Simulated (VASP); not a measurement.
Write the native input for VASP 6.6.1 that does the following.

```
Task                   : single point
Functional             : PBEsol
Potentials or basis    : VASP PAW PBE potentials, release 64 (Ac, P)
Cutoff                 : 520 eV
k mesh                 : 4 × 4 × 4
Occupations            : gaussian, width 0.05 eV
Spin                   : no spin polarisation
Dipole correction      : no
Further INCAR settings : ALGO = Fast; EDIFF = 1e-07; NBANDS = 21
```

The structure of AcP3 lies in POSCAR:

```
AcP3
1.0
    4.6854355234      0.0000000000      0.0000000000
    0.0000000000      4.6854355234      0.0000000000
    0.0000000000      0.0000000000      4.6854355234
Ac P
1 3
Direct
    0.0000000000      0.0000000000      0.0000000000
    0.0000000000      0.5000000000      0.5000000000
    0.5000000000      0.5000000000      0.0000000000
    0.5000000000      0.0000000000      0.5000000000
```

These files were run (other wordings do the same):

INCAR

```
SYSTEM = AcP3
PREC = Accurate
ENCUT = 520
EDIFF = 1E-7
ISMEAR = 0
SIGMA = 0.05
LREAL = .FALSE.
LASPH = .TRUE.
NELM = 100
ALGO = Fast
ISIF = 2
LWAVE = .FALSE.
LCHARG = .FALSE.
GGA = PS
NBANDS = 21
```

KPOINTS

```
regular mesh
0
G
  4 4 4
  0 0 0
```

Potentials or basis: VASP PAW PBE potentials, release 64 (Ac, P).

The run is started by

```sh
$ cat potpaw_PBE.64/Ac/POTCAR potpaw_PBE.64/P/POTCAR > POTCAR
$ mpirun -np 1 vasp_std > vasp.out
```

It gave:

- Pressure: -12.7 GPa
- Band gap on the k mesh: zero (bands 13 and 14 overlap by 2.38 eV)

Caveat: the cell stands under tension; the PAW data sets were made with another functional, which shifts forces and pressure a little; spin-orbit coupling is left out, which moves the levels of the heavy elements.

Wall time 35 s on 1 thread of Intel(R) Xeon(R) Platinum 8259CL CPU @ 2.50GHz (Skylake/Cascade Lake), on a shared host, peak memory 0.22 GiB.
